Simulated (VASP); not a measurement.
InPd, 2 atoms in the cell. It takes space group P4mm (No. 99, tetragonal). The conventional cell has a = 3.305 Å, b = 3.305 Å, c = 3.305 Å, α = 90.00°, β = 90.00°, γ = 90.00°. Within 3.7 Å of In (site symmetry 4mm) lie 8 Pd at 2.78 to 2.95 Å and 6 In at 3.31 Å. Within 3.7 Å of Pd (site symmetry 4mm) lie 8 In at 2.78 to 2.95 Å and 6 Pd at 3.31 Å.  This cell differs from its parent crystal: atoms displaced along a vibrational mode.

* Program: VASP 6.6.1
* Task: single point
* Functional: PBE
* Potentials or basis: VASP PAW PBE potentials, release 64 (In_d, Pd)
* Cutoff: 520 eV
* k mesh: 14 × 14 × 14
* Occupations: gaussian, width 0.15 eV
* Spin: no spin polarisation
* Dipole correction: no
* Further INCAR settings: ALGO = Fast; EDIFF = 1e-06; NBANDS = 18

Potentials or basis: VASP PAW PBE potentials, release 64 (In_d, Pd).

Command:

```sh
$ cat potpaw_PBE.64/In_d/POTCAR potpaw_PBE.64/Pd/POTCAR > POTCAR
$ mpirun -np 1 vasp_std > vasp.out
```

Hardware: 1 thread of Oxide Virtual Turin-like Processor (shared host).

**Question.** How long does it take, and how much memory?

**Answer.** Run time: 93 s on 1 thread of Oxide Virtual Turin-like Processor, with other jobs on the host, peak memory 0.28 GiB. Counts: scf iterations 13, k points 288.
